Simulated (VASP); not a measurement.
# GaP in VASP: further runs

GaP is run at these levels: PBE+D3(BJ); tasks: single point.

Everything below comes from runs of VASP 6.6.1. Logs are shortened: lines on timing, memory, paths and dates and some standing lists are left out, and cuts for length are marked.

### 1 The cell of the first run

The cell holds a slab with vacuum, 4 atoms: a = 3.881 Å, b = 3.881 Å, c = 18.294 Å, α = 90.00°, β = 90.00°, γ = 120.00°.

### 2 Single point, PBE+D3(BJ) (layers slid over each other)

INCAR reads:

```
SYSTEM = GaP
PREC = Accurate
ENCUT = 400
EDIFF = 1E-6
ISMEAR = 0
SIGMA = 0.05
LREAL = .False.
LASPH = .True.
NELM = 120
ALGO = Normal
ISIF = 2
LWAVE = .False.
LCHARG = .False.
LDIPOL = .True.
IDIPOL = 3
DIPOL = 0.5 0.5 0.392
GGA = PE
IVDW = 12
NBANDS = 26
GGA_COMPAT = .False.
NELMDL = -8
```

KPOINTS reads:

```
regular mesh
0
Gamma
  9 9 1
  0 0 0
```

POSCAR reads:

```
GaP
1.0
    3.8812078748      0.0000000000      0.0000000000
   -1.9406039374      3.3612246170      0.0000000000
    0.0000000000      0.0000000000     18.2936109799
Ga P
2 2
Direct
    0.3333333333      0.6666666667      0.2676784532
    1.3333333333     -0.3333333333      0.5386367399
    0.6666666667      0.3333333333      0.2459875202
    1.0000000000      0.0000000000      0.5169458069
```

Potentials or basis: VASP PAW PBE potentials, release 64 (Ga_d, P).

Launch:

```console
$ cat potpaw_PBE.64/Ga_d/POTCAR potpaw_PBE.64/P/POTCAR > POTCAR
$ mpirun -np 1 vasp_std > vasp.out
```

OUTCAR:

```text
SYSTEM = GaP
   PREC = Accurate
   ENCUT = 400
   EDIFF = 1E-6
   ISMEAR = 0
   LREAL = .False.
   LASPH = .True.
   NELM = 120
   ISIF = 2
   GGA = PE
   IVDW = 12
   NELMDL = -8
 IVDW          = 12

 ion  position               nearest neighbor table
   1  0.333  0.667  0.268-   3 2.28   3 2.28   3 2.28
   2  0.333  0.667  0.539-   4 2.28   4 2.28   4 2.28
   3  0.667  0.333  0.246-   1 2.28   1 2.28   1 2.28
   4  0.000  0.000  0.517-   2 2.28   2 2.28   2 2.28

  LATTYP: Found a hexagonal cell.
 ALAT       =     3.8812078748
 C/A-ratio  =     4.7133808778

  Lattice vectors:

 A1 = (   3.8812078748,   0.0000000000,   0.0000000000)
 A2 = (  -1.9406039374,   3.3612246170,   0.0000000000)
 A3 = (   0.0000000000,   0.0000000000,  18.2936109799)

Analysis of symmetry for initial positions (statically):
=====================================================================
 Subroutine PRICEL returns:
 Original cell was already a primitive cell.

 Routine SETGRP: Setting up the symmetry group for a
 hexagonal supercell.

 Subroutine GETGRP returns: Found  6 space group operations
 (whereof  6 operations were pure point group operations)
 out of a pool of 24 trial point group operations.

The static configuration has the point symmetry C_3v.

Analysis of symmetry for dynamics (positions and initial velocities):
=====================================================================
 Subroutine PRICEL returns:
 Original cell was already a primitive cell.

 Routine SETGRP: Setting up the symmetry group for a
 hexagonal supercell.

 Subroutine GETGRP returns: Found  6 space group operations
 (whereof  6 operations were pure point group operations)
 out of a pool of 24 trial point group operations.

The dynamic configuration has the point symmetry C_3v.

 Subroutine INISYM returns: Found  6 space group operations
 (whereof  6 operations are pure point group operations),
 and found     1 'primitive' translations

----------------------------------------------------------------------------------------

                                     Primitive cell

  volume of cell :     238.6513

  direct lattice vectors                    reciprocal lattice vectors
     3.881207875  0.000000000  0.000000000     0.257651750  0.148755307  0.000000000
    -1.940603937  3.361224617  0.000000000     0.000000000  0.297510614  0.000000000
     0.000000000  0.000000000 18.293610980     0.000000000  0.000000000  0.054663893

  length of vectors
     3.881207875  3.881207875 18.293610980     0.297510614  0.297510614  0.054663893

  position of ions in fractional coordinates (direct lattice)
     0.333333333  0.666666667  0.267678453
     0.333333333  0.666666667  0.538636740
     0.666666667  0.333333333  0.245987520
     0.000000000  0.000000000  0.516945807

  ion indices of the primitive-cell ions
   primitive index   ion index
                 1           1
                 2           2
                 3           3
                 4           4

----------------------------------------------------------------------------------------

 KPOINTS: regular mesh

Automatic generation of k-mesh.
 Grid dimensions read from file:
 generate k-points for:    9    9    1

 Generating k-lattice:

  Cartesian coordinates                     Fractional coordinates (reciprocal lattice)
     0.028627972  0.016528367  0.000000000     0.111111111  0.000000000  0.000000000
     0.000000000  0.033056735  0.000000000     0.000000000  0.111111111  0.000000000
     0.000000000  0.000000000  0.054663893     0.000000000  0.000000000  1.000000000

  Length of vectors
     0.033056735  0.033056735  0.054663893

  Shift w.r.t. Gamma in fractional coordinates (k-lattice)
     0.000000000  0.000000000  0.000000000

 Subroutine IBZKPT returns following result:
 ===========================================

 Found     12 irreducible k-points:

 Following reciprocal coordinates:
            Coordinates               Weight
  0.000000  0.000000  0.000000      1.000000
  0.111111 -0.000000  0.000000      6.000000
  0.222222 -0.000000  0.000000      6.000000
  0.333333 -0.000000  0.000000      6.000000
  0.444444 -0.000000  0.000000      6.000000
  0.111111  0.111111  0.000000      6.000000
  0.222222  0.111111  0.000000     12.000000
  0.333333  0.111111  0.000000     12.000000
  0.444444  0.111111  0.000000      6.000000
  0.222222  0.222222  0.000000      6.000000
  0.333333  0.222222  0.000000     12.000000
  0.333333  0.333333  0.000000      2.000000
   k-points           NKPTS =     12   k-points in BZ     NKDIM =     12   number of bands    NBANDS=     26
   number of dos      NEDOS =    301   number of ions     NIONS =      4
   total plane-waves  NPLWV =  94080
   dimension x,y,z NGX =    28 NGY =   28 NGZ =  120
   dimension x,y,z NGXF=    56 NGYF=   56 NGZF=  240
   ions per type =               2   2
   NGX,Y,Z   is equivalent  to a cutoff of  11.99, 11.99, 10.91 a.u.
   NGXF,Y,Z  is equivalent  to a cutoff of  23.99, 23.99, 21.81 a.u.
 SYSTEM =  GaP
   PREC   = accura    normal or accurate (medium, high low for compatibility)
   ISTART =      0    job   : 0-new  1-cont  2-samecut
   ICHARG =      2    charge: 1-file 2-atom 10-const
   ISPIN  =      1    spin polarized calculation?
   LNONCOLLINEAR =      F non collinear calculations
   LSORBIT =      F    spin-orbit coupling
   LASPH  =      T    aspherical Exc in radial PAW
   ENCUT  =  400.0 eV  29.40 Ry    5.42 a.u.   6.33  6.33 29.83*2*pi/ulx,y,z
   NELM   =    120;   NELMIN=  2; NELMDL= -8     # of ELM steps
   EDIFF  = 0.1E-05   stopping-criterion for ELM
   LREAL  =      F    real-space projection
   EDIFFG = 0.1E-04   stopping-criterion for IOM
   NSW    =      0    number of steps for IOM
   IBRION =     -1    ionic relax: 0-MD 1-quasi-New 2-CG
   NFREE  =      0    steps in history (QN), initial steepest desc. (CG)
   ISIF   =      2    stress and relaxation
   ISYM   =      2    0-nonsym 1-usesym 2-fastsym
   POTIM  = 0.5000    time-step for ionic-motion
   TEBEG  =    0.0;   TEEND  =   0.0 temperature during run
   PSTRESS=    0.0 pullay stress
   NELECT =      36.0000    total number of electrons
   NUPDOWN=      -1.0000    fix difference up-down
   EMIN   =  10.00;   EMAX   =-10.00  energy-range for DOS
   EFERMI =   0.00;   METHOD = LEGACY
   ISMEAR =     0;   SIGMA  =   0.05  broadening in eV -4-tet -1-fermi 0-gaus
   EFERMI_NEDOS =   21; number of points for ismear=-14 and -15
   IALGO  =     38    algorithm
   IMIX   =      4    mixing-type and parameters
     AMIX     =   0.40;   BMIX     =  1.00
     AMIX_MAG =   1.60;   BMIX_MAG =  1.00
  volume/ion in A,a.u.               =      59.66       402.62
  Fermi-wavevector in a.u.,A,eV,Ry     =   0.871474  1.646847 10.333172  0.759467
  Thomas-Fermi vector in A             =   1.990587
   LORBIT       =      0    0 simple, 1 ext, 2 COOP (PROOUT), +10 PAW based schemes
   GGA     = PE    functional components
   LHFCALC =     F    Hartree Fock is set to
   AEXX    =    0.0000 exact exchange contribution
   IVDW    =    12    specifies the selected vdW correction
   LEPSILON=     F    determine dielectric tensor
   LRPA    =     F    only Hartree local field effects (RPA)
 non-spin polarized calculation
 Gauss-broadening in eV      SIGMA  =   0.05
  energy-cutoff  :      400.00
  volume of cell :      238.65
 maximum number of plane-waves:      4367
 NGX is ok and might be reduce to    28
   NGX = 13   NGY = 13   NGZ = 59

 number of electron      35.9999986 magnetization

 dipolmoment           0.000000      0.000000     -0.113366 electrons x Angstroem

 Free energy of the ion-electron system (eV)
  ---------------------------------------------------
  ext. energy  EPLUGINS =         0.00000000
  ---------------------------------------------------
  free energy    TOTEN  =       -16.52956326 eV

  energy without entropy =      -16.52956326  energy(sigma->0) =      -16.52956326

 E-fermi :  -1.4606     XC(G=0):  -4.3802

 val. band max:       -1.7053384382   @ k =   0.3333   0.3333   0.0000
 cond. band min:      -0.7127491772   @ k =   0.0000   0.0000   0.0000
 fundamental gap:      0.9925892610
 Fermi energy:        -1.4605779611

 k-point     1 :       0.0000    0.0000    0.0000
  band No.  band energies     occupation
      1     -16.9994      2.00000
      2     -16.8658      2.00000
      3     -16.8658      2.00000
      4     -16.8051      2.00000
      5     -16.8051      2.00000
      6     -16.2234      2.00000
[... 18 lines left out ...]
     25       3.1936      0.00000
     26       3.1936      0.00000

 k-point     2 :       0.1111   -0.0000    0.0000
  band No.  band energies     occupation
      1     -16.9927      2.00000
      2     -16.8692      2.00000
      3     -16.8617      2.00000
      4     -16.8070      2.00000
      5     -16.8030      2.00000
      6     -16.2167      2.00000
[... 18 lines left out ...]
     25       3.1738      0.00000
     26       3.2793      0.00000

 k-point     3 :       0.2222   -0.0000    0.0000
  band No.  band energies     occupation
      1     -16.9785      2.00000
      2     -16.8764      2.00000
      3     -16.8534      2.00000
      4     -16.8119      2.00000
      5     -16.7959      2.00000
      6     -16.2025      2.00000
[... 224 lines left out ...]
 k-point    11 :       0.3333    0.2222    0.0000
  band No.  band energies     occupation
      1     -16.9457      2.00000
      2     -16.8895      2.00000
      3     -16.8481      2.00000
      4     -16.8169      2.00000
      5     -16.7817      2.00000
      6     -16.1696      2.00000
[... 18 lines left out ...]
     25       4.6637      0.00000
     26       5.1647      0.00000

 k-point    12 :       0.3333    0.3333    0.0000
  band No.  band energies     occupation
      1     -16.9364      2.00000
      2     -16.8940      2.00000
      3     -16.8491      2.00000
      4     -16.8158      2.00000
      5     -16.7838      2.00000
      6     -16.1604      2.00000
[... 18 lines left out ...]
     25       5.1571      0.00000
     26       5.4516      0.00000

------------------------ aborting loop because EDIFF is reached ----------------------------------------

 vacuum level on the upper side and lower side of the slab       (xc-potential included)        -0.900         0.622

 Edisp (eV)   -0.61902

 E8    (eV) :    -0.2674

  FORCE on cell =-STRESS in cart. coord.  units (eV):
  Direction    XX          YY          ZZ          XY          YZ          ZX
  --------------------------------------------------------------------------------------
  -------------------------------------------------------------------------------------
  Total      -0.26490    -0.26490    -0.51687     0.00000     0.00000     0.00000
  in kB      -1.77843    -1.77843    -3.47000     0.00000     0.00000     0.00000
  external pressure =       -2.34 kB  Pullay stress =        0.00 kB

 VOLUME and BASIS-vectors are now :
 -----------------------------------------------------------------------------
  energy-cutoff  :      400.00
  volume of cell :      238.65
      direct lattice vectors                 reciprocal lattice vectors
     3.881207875  0.000000000  0.000000000     0.257651750  0.148755307  0.000000000
    -1.940603937  3.361224617  0.000000000     0.000000000  0.297510614  0.000000000
     0.000000000  0.000000000 18.293610980     0.000000000  0.000000000  0.054663893

 POSITION                                       TOTAL-FORCE (eV/Angst)
 -----------------------------------------------------------------------------------
     -0.00000      2.24082      4.89681         0.000000     -0.000000      0.055271
     -0.00000      2.24082      9.85361        -0.000000      0.000000     -0.027008
      1.94060      1.12041      4.50000        -0.000000     -0.000000      0.027106
      0.00000      0.00000      9.45681        -0.000000     -0.000000     -0.055369
 -----------------------------------------------------------------------------------
    total drift:                               -0.000006      0.000002     -0.001323

  FREE ENERGIE OF THE ION-ELECTRON SYSTEM (eV)
  ---------------------------------------------------
  free  energy   TOTEN  =       -17.1485785327 eV

  energy  without entropy=      -17.1485785327  energy(sigma->0) =      -17.14857853

 vacuum level on the upper side and lower side of the slab         2.338         3.925
```

It took 99 s on 1 thread of Intel Xeon 8259CL, shared host; peak memory 0.31 GiB.

What came out:

* Free energy: -17.1486 eV
* Largest force: 0.055 eV/Å
* Band gap on the k mesh: 0.99 eV (least direct gap 1.36 eV)
* Dispersion energy per atom: -0.155 eV

Forces in eV/Å, atoms in the order of the input:
```
Ga   0.000  0.000  0.055
Ga   0.000  0.000 -0.027
P    0.000  0.000  0.027
P    0.000  0.000 -0.055
```

Caveat: the cell differs from its parent crystal (layers slid over each other).

[end of part 1 of 2]
